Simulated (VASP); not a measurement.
Input of a VASP 6.6.1 run:

The input INCAR:

```
PREC = Accurate ; ENCUT = 520
EDIFF = 1E-6 ; ISMEAR = 0
SIGMA = 0.05 ; LREAL = False
LASPH = True ; NELM = 150
ALGO = Normal ; ISIF = 2
LWAVE = False ; LCHARG = False
LNONCOLLINEAR = True ; MAGMOM = 0 0 0 0 0 0
LORBIT = 11 ; LSORBIT = True
GGA_COMPAT = False ; LORBMOM = True
LMAXMIX = 4 ; GGA = PE
NBANDS = 27
```

KPOINTS

```
regular mesh
0
Gamma
  15 15 15
```

File POSCAR:

```
HfN
1.0
    0.0000000000      2.2726372263      2.2726372263
    2.2726372263      0.0000000000      2.2726372263
    2.2726372263      2.2726372263      0.0000000000
Hf N
1 1
Direct
    0.5000000000      0.5000000000      0.5000000000
    0.0000000000      0.0000000000      0.0000000000
```

Potentials or basis: VASP PAW PBE potentials, release 64 (Hf_pv, N).

Run with:

```console
$ cat potpaw_PBE.64/Hf_pv/POTCAR potpaw_PBE.64/N/POTCAR > POTCAR
$ mpirun -np 1 vasp_ncl > vasp.out
```

(1) What does it give for the net moment?

(2) What does it give for the pressure?

Answers

(1) 0.00 μB per cell.

(2) -1.7 GPa.

Time and hardware: the PBE single point with spin-orbit coupling behind this (2 atoms in its input) took 2.4 min (wall time) on one MPI rank of virtual AMD Turin. The host was shared with other jobs, which can slow a run.
